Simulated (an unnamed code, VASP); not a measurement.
## CdO: VASP and the unnamed code over several settings

```
Cd O
1.0
     0.00000    2.33373    2.33373
     2.33373    0.00000    2.33373
     2.33373    2.33373    0.00000
Cd O
1 1
Direct
  0.00000 0.00000 0.00000
  0.50000 0.50000 0.50000
```

Single points on this cell with VASP 6.6.1 and the unnamed code. Each row is one pair of runs. Alike in all rows: spin: off; k mesh: 10 × 10 × 10; smearing: fermi-dirac, width 0.05 eV; the unnamed code's potentials, cutoff: unnamed-code PAW, 420 eV.

```tsv
level	VASP's potentials, cutoff	gap on the k mesh at the Fermi level (eV), VASP	gap on the k mesh at the Fermi level (eV), the unnamed code	pressure (GPa), VASP	pressure (GPa), the unnamed code
b88 exchange, pbe correlation	VASP PAW PBE potentials, release 64 (Cd, O), 600 eV	none	none	10.3	8.9
LDA	VASP PAW LDA potentials, release 64 (Cd_sv_GW, O), 700 eV	none	none	-3.1	-3.3
BLYP+D3(BJ)	VASP PAW PBE potentials, release 64 (Cd_sv_GW, O), 700 eV	none	?	7.1	?
revPBE	VASP PAW PBE potentials, release 64 (Cd_sv_GW, O), 700 eV	none	none	12.5	12.7
PBE+D3(BJ)	VASP PAW PBE potentials, release 64 (Cd_sv_GW, O), 700 eV	none	none	5.4	5.6
```

**Question.** Fill in what the unnamed code gave in row 3.

**Answer.** gap on the k mesh at the Fermi level (eV): none; pressure (GPa): 7.2.

VASP's potentials hold 18 valence electrons a cell and the unnamed code's 26 in some rows, so a difference there can come from the potentials and not from the codes.

A gap of «none» marks a metal or a gap that the smearing closes.

Wall times: PBE+D3(BJ) single point in the unnamed code, 0.66 s on 2 threads. Between them, the runs used 1 to 2 threads of various AMD EPYC, Arm Neoverse and Intel Xeon processors. Each time covers all that its run computed. The hosts were shared with other jobs. The unnamed code was a development build.
